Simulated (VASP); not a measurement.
The system is NaF.

```xyz
2
Lattice="2.7935 0.0000 0.0000 0.0000 2.7935 0.0000 0.0000 0.0000 2.7935" Properties=species:S:1:pos:R:3 pbc="T T T"
Na    0.0000    0.0000    0.0000
F     1.3967    1.3967    1.3967
```

Program: VASP 6.6.1. Alike in all runs: task single point; no spin polarisation; cell as given; smearing gaussian 0.01 eV.

Question: Order these runs on this cell by their pressure, lowest first.
A. level LDA; potentials or basis VASP PAW LDA potentials, release 64 (Na_pv, F); k mesh 4 × 4 × 4; cutoff (eV) 600
B. level PBEsol; potentials or basis VASP PAW PBE potentials, release 64 (Na_pv, F); k mesh 4 × 4 × 4; cutoff (eV) 600
C. level r2SCAN; potentials or basis VASP PAW PBE potentials, release 64 (Na_pv, F); k mesh 6 × 6 × 6; cutoff (eV) 660
D. level PBE; potentials or basis VASP PAW PBE potentials, release 64 (Na_pv, F); k mesh 10 × 10 × 10; cutoff (eV) 600

Answer: A (-3.7 GPa), C (-1.1 GPa), B (1.3 GPa), D (4.1 GPa).

Caveats: some runs use coarse meshes; the PAW data sets were made with another functional, which shifts forces and pressure a little (some runs).

Wall time of the runs with 2 atoms in the input: LDA single point, 3.4 s; PBEsol single point, 3.9 s; PBE single point, 12 s; r2SCAN single point, 28 s. They ran on one MPI rank of AMD EPYC 9R45 (Zen 5). Launch command: `mpirun -np 1 vasp_std > vasp.out`. Each time covers all that its run computed. The hosts were shared with other jobs.
